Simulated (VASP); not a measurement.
# ZnAg (P4/mmm) in VASP: notebook, part 2 of 2

VASP 6.6.1.

## (3) Single point, LDA (zz strain of +2 %)

File INCAR:

```
SYSTEM = ZnAg
ALGO = Normal ; EDIFF = 1E-7
ENCUT = 520 ; ISIF = 2
ISMEAR = -1 ; LASPH = .True.
LCHARG = .False. ; LREAL = .False.
LWAVE = .False. ; NBANDS = 18
NELM = 60 ; PREC = Accurate
SIGMA = 0.03
```

File KPOINTS:

```
k-points
0
Gamma
  12 12 12
  0 0 0
```

File POSCAR:

```
ZnAg
1.0
    3.1560000000      0.0000000000      0.0000000000
    0.0000000000      3.1560000000      0.0000000000
    0.0000000000      0.0000000000      3.2191200000
Zn Ag
1 1
Direct
    0.5000000000      0.5000000000      0.5000000000
    0.0000000000      0.0000000000      0.0000000000
```

Potentials or basis: VASP PAW LDA potentials, release 64 (Zn, Ag).

Command:

```sh
$ cat potpaw_LDA.64/Zn/POTCAR potpaw_LDA.64/Ag/POTCAR > POTCAR
$ mpirun -np 1 vasp_std > vasp.out
```

OUTCAR:

```text
SYSTEM = ZnAg
   EDIFF = 1E-7
   ENCUT = 520
   ISIF = 2
   ISMEAR = -1
   LASPH = .True.
   LREAL = .False.
   NELM = 60
   PREC = Accurate

 ion  position               nearest neighbor table
   1  0.500  0.500  0.500-   2 2.75   2 2.75   2 2.75   2 2.75   2 2.75   2 2.75   2 2.75   2 2.75

   2  0.000  0.000  0.000-   1 2.75   1 2.75   1 2.75   1 2.75   1 2.75   1 2.75   1 2.75   1 2.75

  LATTYP: Found a simple tetragonal cell.
 ALAT       =     3.1560000000
 C/A-ratio  =     1.0200000000

  Lattice vectors:

 A1 = (   3.1560000000,   0.0000000000,   0.0000000000)
 A2 = (   0.0000000000,   3.1560000000,   0.0000000000)
 A3 = (   0.0000000000,   0.0000000000,   3.2191200000)

Analysis of symmetry for initial positions (statically):
=====================================================================
 Subroutine PRICEL returns:
 Original cell was already a primitive cell.

 Routine SETGRP: Setting up the symmetry group for a
 simple tetragonal supercell.

 Subroutine GETGRP returns: Found 16 space group operations
 (whereof 16 operations were pure point group operations)
 out of a pool of 16 trial point group operations.

The static configuration has the point symmetry D_4h.

Analysis of symmetry for dynamics (positions and initial velocities):
=====================================================================
 Subroutine PRICEL returns:
 Original cell was already a primitive cell.

 Routine SETGRP: Setting up the symmetry group for a
 simple tetragonal supercell.

 Subroutine GETGRP returns: Found 16 space group operations
 (whereof 16 operations were pure point group operations)
 out of a pool of 16 trial point group operations.

The dynamic configuration has the point symmetry D_4h.

 Subroutine INISYM returns: Found 16 space group operations
 (whereof 16 operations are pure point group operations),
 and found     1 'primitive' translations

----------------------------------------------------------------------------------------

                                     Primitive cell

  volume of cell :      32.0635

  direct lattice vectors                    reciprocal lattice vectors
     3.156000000  0.000000000  0.000000000     0.316856781  0.000000000  0.000000000
     0.000000000  3.156000000  0.000000000     0.000000000  0.316856781  0.000000000
     0.000000000  0.000000000  3.219120000     0.000000000  0.000000000  0.310643903

  length of vectors
     3.156000000  3.156000000  3.219120000     0.316856781  0.316856781  0.310643903

  position of ions in fractional coordinates (direct lattice)
     0.500000000  0.500000000  0.500000000
     0.000000000  0.000000000  0.000000000

  ion indices of the primitive-cell ions
   primitive index   ion index
                 1           1
                 2           2

----------------------------------------------------------------------------------------

 KPOINTS: k-points

Automatic generation of k-mesh.
 Grid dimensions read from file:
 generate k-points for:   12   12   12

 Generating k-lattice:

  Cartesian coordinates                     Fractional coordinates (reciprocal lattice)
     0.026404732  0.000000000  0.000000000     0.083333333  0.000000000  0.000000000
     0.000000000  0.026404732  0.000000000     0.000000000  0.083333333  0.000000000
     0.000000000  0.000000000  0.025886992     0.000000000  0.000000000  0.083333333

  Length of vectors
     0.026404732  0.026404732  0.025886992

  Shift w.r.t. Gamma in fractional coordinates (k-lattice)
     0.000000000  0.000000000  0.000000000

 Subroutine IBZKPT returns following result:
 ===========================================

 Found    196 irreducible k-points:

 Following reciprocal coordinates:
            Coordinates               Weight
  0.000000  0.000000  0.000000      1.000000
  0.083333  0.000000  0.000000      4.000000
  0.166667  0.000000  0.000000      4.000000
  0.250000  0.000000  0.000000      4.000000
  0.333333  0.000000  0.000000      4.000000
  0.416667  0.000000  0.000000      4.000000
[... 16 lines left out ...]
  0.333333  0.333333  0.000000      4.000000
  0.416667  0.333333  0.000000      8.000000
 [... further k-points ...]
   k-points           NKPTS =    196   k-points in BZ     NKDIM =    196   number of bands    NBANDS=     18
   number of dos      NEDOS =    301   number of ions     NIONS =      2
   total plane-waves  NPLWV =  13824
   dimension x,y,z NGX =    24 NGY =   24 NGZ =   24
   dimension x,y,z NGXF=    48 NGYF=   48 NGZF=   48
   ions per type =               1   1
   NGX,Y,Z   is equivalent  to a cutoff of  12.64, 12.64, 12.39 a.u.
   NGXF,Y,Z  is equivalent  to a cutoff of  25.28, 25.28, 24.79 a.u.
 SYSTEM =  ZnAg
   PREC   = accura    normal or accurate (medium, high low for compatibility)
   ISTART =      0    job   : 0-new  1-cont  2-samecut
   ICHARG =      2    charge: 1-file 2-atom 10-const
   ISPIN  =      1    spin polarized calculation?
   LNONCOLLINEAR =      F non collinear calculations
   LSORBIT =      F    spin-orbit coupling
   LASPH  =      T    aspherical Exc in radial PAW
   ENCUT  =  520.0 eV  38.22 Ry    6.18 a.u.   5.87  5.87  5.99*2*pi/ulx,y,z
   NELM   =     60;   NELMIN=  2; NELMDL= -5     # of ELM steps
   EDIFF  = 0.1E-06   stopping-criterion for ELM
   LREAL  =      F    real-space projection
   EDIFFG = 0.1E-05   stopping-criterion for IOM
   NSW    =      0    number of steps for IOM
   IBRION =     -1    ionic relax: 0-MD 1-quasi-New 2-CG
   NFREE  =      0    steps in history (QN), initial steepest desc. (CG)
   ISIF   =      2    stress and relaxation
   ISYM   =      2    0-nonsym 1-usesym 2-fastsym
   POTIM  = 0.5000    time-step for ionic-motion
   TEBEG  =    0.0;   TEEND  =   0.0 temperature during run
   PSTRESS=    0.0 pullay stress
   NELECT =      23.0000    total number of electrons
   NUPDOWN=      -1.0000    fix difference up-down
   EMIN   =  10.00;   EMAX   =-10.00  energy-range for DOS
   EFERMI =   0.00;   METHOD = LEGACY
   ISMEAR =    -1;   SIGMA  =   0.03  broadening in eV -4-tet -1-fermi 0-gaus
   EFERMI_NEDOS =   21; number of points for ismear=-14 and -15
   IALGO  =     38    algorithm
   IMIX   =      4    mixing-type and parameters
     AMIX     =   0.40;   BMIX     =  1.00
     AMIX_MAG =   1.60;   BMIX_MAG =  1.00
  volume/ion in A,a.u.               =      16.03       108.19
  Fermi-wavevector in a.u.,A,eV,Ry     =   1.465482  2.769359 29.220369  2.147637
  Thomas-Fermi vector in A             =   2.581333
   LORBIT       =      0    0 simple, 1 ext, 2 COOP (PROOUT), +10 PAW based schemes
   GGA     = CA    functional components
   LHFCALC =     F    Hartree Fock is set to
   AEXX    =    0.0000 exact exchange contribution
   IVDW    =     0    specifies the selected vdW correction
   LEPSILON=     F    determine dielectric tensor
   LRPA    =     F    only Hartree local field effects (RPA)
 non-spin polarized calculation
  energy-cutoff  :      520.00
  volume of cell :       32.06
 maximum number of plane-waves:       885
 NGX is ok and might be reduce to    24

 number of electron      23.0000023 magnetization

 Free energy of the ion-electron system (eV)
  ---------------------------------------------------
  ext. energy  EPLUGINS =         0.00000000
  ---------------------------------------------------
  free energy    TOTEN  =        -5.69937253 eV

  energy without entropy =       -5.69767667  energy(sigma->0) =       -5.69852460

 E-fermi :   5.8378     XC(G=0): -12.3061

 val. band max:        5.8297528546   @ k =   0.5000   0.2500   0.4167
 cond. band min:       5.8390418324   @ k =   0.4167   0.4167   0.1667
 fundamental gap:      0.0092889777
 Fermi energy:         5.8378054012

 k-point     1 :       0.0000    0.0000    0.0000
  band No.  band energies     occupation
      1      -3.4324      2.00000
      2      -1.9968      2.00000
      3      -1.9959      2.00000
      4      -1.4664      2.00000
      5      -1.4664      2.00000
      6      -1.4396      2.00000
[... 10 lines left out ...]
     17      17.1105      0.00000
     18      24.8357      0.00000

 k-point     2 :       0.0833    0.0000    0.0000
  band No.  band energies     occupation
      1      -3.3181      2.00000
      2      -1.9769      2.00000
      3      -1.9668      2.00000
      4      -1.4691      2.00000
      5      -1.4580      2.00000
      6      -1.4426      2.00000
[... 10 lines left out ...]
     17      17.9499      0.00000
     18      24.5997      0.00000
[... 442 lines left out ...]
 k-point    24 :       0.4167    0.3333    0.0000
  band No.  band energies     occupation
      1      -1.9566      2.00000
      2      -1.8868      2.00000
      3      -1.6928      2.00000
      4      -1.6239      2.00000
      5      -1.3038      2.00000
      6      -0.2826      2.00000
[... 10 lines left out ...]
     17      19.3580      0.00000
     18      19.4756      0.00000

 [... further k-points ...]
[... 5 lines left out ...]
  --------------------------------------------------------------------------------------
  -------------------------------------------------------------------------------------
  Total       -1.7970954     -1.7970954     -1.9256408      0.0000000      0.0000000      0.0000000
  in kB      -89.7988077    -89.7988077    -96.2220732      0.0000000      0.0000000      0.0000000
  external PRESSURE =     -91.9398962 kB  Pullay stress =       0.0000000 kB

 VOLUME and BASIS-vectors are now :
 -----------------------------------------------------------------------------
  energy-cutoff  :      520.00
  volume of cell :       32.06
      direct lattice vectors                 reciprocal lattice vectors
     3.156000000  0.000000000  0.000000000     0.316856781  0.000000000  0.000000000
     0.000000000  3.156000000  0.000000000     0.000000000  0.316856781  0.000000000
     0.000000000  0.000000000  3.219120000     0.000000000  0.000000000  0.310643903

 POSITION                                       TOTAL-FORCE (eV/Angst)
 -----------------------------------------------------------------------------------
      1.57800      1.57800      1.60956         0.000000      0.000000      0.000000
      0.00000      0.00000      0.00000         0.000000      0.000000      0.000000
 -----------------------------------------------------------------------------------
    total drift:                                0.000000      0.000000     -0.000000

  FREE ENERGIE OF THE ION-ELECTRON SYSTEM (eV)
  ---------------------------------------------------
  free  energy   TOTEN  =        -5.6993725281 eV

  energy  without entropy=       -5.6976766677  energy(sigma->0) =       -5.69852460
```

OSZICAR:

```text
N       E                     dE             d eps       ncg     rms          rms(c)
DAV:   1     0.127794103018E+03    0.12779E+03   -0.11414E+04  7192   0.164E+03
DAV:   2    -0.133193614377E+01   -0.12913E+03   -0.12370E+03  7112   0.310E+02
DAV:   3    -0.617082838651E+01   -0.48389E+01   -0.48115E+01  7850   0.677E+01
DAV:   4    -0.620931547563E+01   -0.38487E-01   -0.38476E-01  7596   0.537E+00
DAV:   5    -0.620972348380E+01   -0.40801E-03   -0.40800E-03  7546   0.575E-01    0.623E+00
DAV:   6    -0.573396245371E+01    0.47576E+00   -0.17717E+00  7462   0.164E+01    0.417E+00
DAV:   7    -0.571105149285E+01    0.22911E-01   -0.29652E-02  8728   0.357E+00    0.232E+00
DAV:   8    -0.569943829349E+01    0.11613E-01   -0.83469E-03  7296   0.943E-01    0.130E-01
DAV:   9    -0.569937586705E+01    0.62426E-04   -0.24004E-04  9498   0.237E-01    0.526E-02
DAV:  10    -0.569937374338E+01    0.21237E-05   -0.38716E-05  8682   0.719E-02    0.120E-02
DAV:  11    -0.569937248419E+01    0.12592E-05   -0.59191E-06  8052   0.410E-02    0.293E-03
DAV:  12    -0.569937252810E+01   -0.43912E-07   -0.21345E-07  6336   0.149E-02
   1 F= -.56993725E+01 E0= -.56985246E+01  d E =-.169586E-02
```

stdout:

```text
POSCAR found type information on POSCAR ZnAg
 POSCAR found :  2 types and       2 ions
 scaLAPACK will be used
 LDA part: xc-table for (Slater(with rela. corr.)+CA(PZ))
 , standard interpolation
 POSCAR, INCAR and KPOINTS ok, starting setup
 FFT: planning ... GRIDC
 FFT: planning ... GRID_SOFT
 FFT: planning ... GRID
 WAVECAR not read
 entering main loop
```

Run time: 50 s. Hardware: 1 thread of Intel Xeon Platinum 8259CL at 2.50GHz (Skylake/Cascade Lake), shared host; peak memory 0.22 GiB.

Results:

```
Free energy            : -5.6994 eV
Pressure               : -9.2 GPa
Band gap on the k mesh : zero (an odd number of electrons rules out a gap without spin polarisation)
```

Caveat: the cell differs from its parent crystal (zz strain of +2 %); the cell stands under tension.
